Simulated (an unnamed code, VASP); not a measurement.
**HfO2 in VASP and in the unnamed code**

POSCAR

```
HfO2
1.0
    3.2321256661      0.0000000000      0.0000000000
   -1.6160628331      2.7991029351      0.0000000000
    0.0000000000      0.0000000000     29.2760023432
Hf O
1 2
Direct
    0.0000000000      0.0000000000      0.3074190217
    0.3333333333      0.6666666667      0.3401971081
    0.6666666667      0.3333333333      0.2746409353
```

File INCAR.step1:

```
  ALGO = Normal
  DIPOL = 0.5 0.5 0.307
  EDIFF = 1E-4
  ENCUT = 520
  GGA = PE
  IDIPOL = 3
  ISMEAR = 0
  LASPH = True
  LCHARG = False
  LDIPOL = True
  LREAL = False
  LWAVE = True
  NBANDS = 18
  NELM = 100
  PREC = Accurate
  SIGMA = 0.01
```

INCAR.step2

```
  ALGO = Normal
  DIPOL = 0.5 0.5 0.307
  EDIFF = 1E-7
  ENCUT = 520
  IDIPOL = 3
  ISIF = 2
  ISMEAR = 0
  ISTART = 1
  LASPH = True
  LCHARG = False
  LDIPOL = True
  LMIXTAU = True
  LREAL = False
  LWAVE = False
  METAGGA = R2SCAN
  NBANDS = 18
  NELM = 100
  PREC = Accurate
  SIGMA = 0.01
```

Contents of KPOINTS:

```
k-points
0
Gamma
  12 12 1
```

Input for the unnamed code:

```yaml
crystal:
  lattice:
    - [3.2321256661, 0.0, 0.0]
    - [-1.6160628331, 2.7991029351, 0.0]
    - [0.0, 0.0, 29.2760023432]
  atoms:
    - { symbol: Hf, position: [0.0, 0.0, 0.3074190217] }
    - { symbol: O, position: [0.3333333333, 0.6666666667, 0.3401971081] }
    - { symbol: O, position: [0.6666666667, 0.3333333333, 0.2746409353] }
  periodic: [true, true, false]
kpoints:
  mp_grid: { grid: [12, 12, 1] }
  band_path:
    path:
      - [0.0, 0.0, 0.0]
      - [0.5, 0.0, 0.0]
      - [0.3333333333, 0.3333333333, 0.0]
      - [0.166667, 0.166667, 0.0]
      - [0.0, 0.5, 0.0]
      - [0.3, 0.0, 0.0]
    npoints: 1
hamiltonian:
  xc: r2scan
scf:
  occupations: { method: fixed }
  n_extra_bands: 4
output:
  forces: true
  stress: true
  eigenvalues: true
```

Alike in both runs: task single point; functional r2SCAN; k mesh 12 × 12 × 1; no spin polarisation.

```csv
,VASP,unnamed code
version,VASP 6.6.1,unnamed code
potentials or method,"VASP PAW PBE potentials, release 64 (Hf_pv, O)","plane waves, PAW"
plane-wave cutoff (eV),520,500
occupations,"gaussian, width 0.01 eV",fixed
valence electrons in the cell,22,38
```

```tsv
	VASP	unnamed code	unnamed code less VASP
gap on the k mesh at the Fermi level (eV)	5.48	5.47	-0.016
rms of the force components (eV/Å)	0.102	0.000	-0.1017
```

VASP's potentials were made for PBE, not for r2SCAN. Atom by atom the forces differ by 0.102 eV/Å (rms over components). VASP's potentials hold 22 valence electrons a cell and the unnamed code's 38, so a difference there can come from the potentials and not from the codes.

Neither program's run includes spin-orbit coupling.

Run times:

|  | VASP | unnamed code |
| --- | --- | --- |
| wall time | not given | 8.1 s |
| run on | 1 core | 2 threads |
| processor | AMD EPYC 9R45 (Zen 5) | AMD EPYC 7R13 (Zen 3) |
| launch command | `mpirun -np 1 vasp_std > vasp.out` | `dft run input.yaml --threads 2 --pin off --max-ram 20275MiB --backend cpu --events-out ev --progress --plain --runs-dir out` |

Each run was timed once on a shared host, so it is rough. A time includes anything else that the run computed. The unnamed code was a development build.
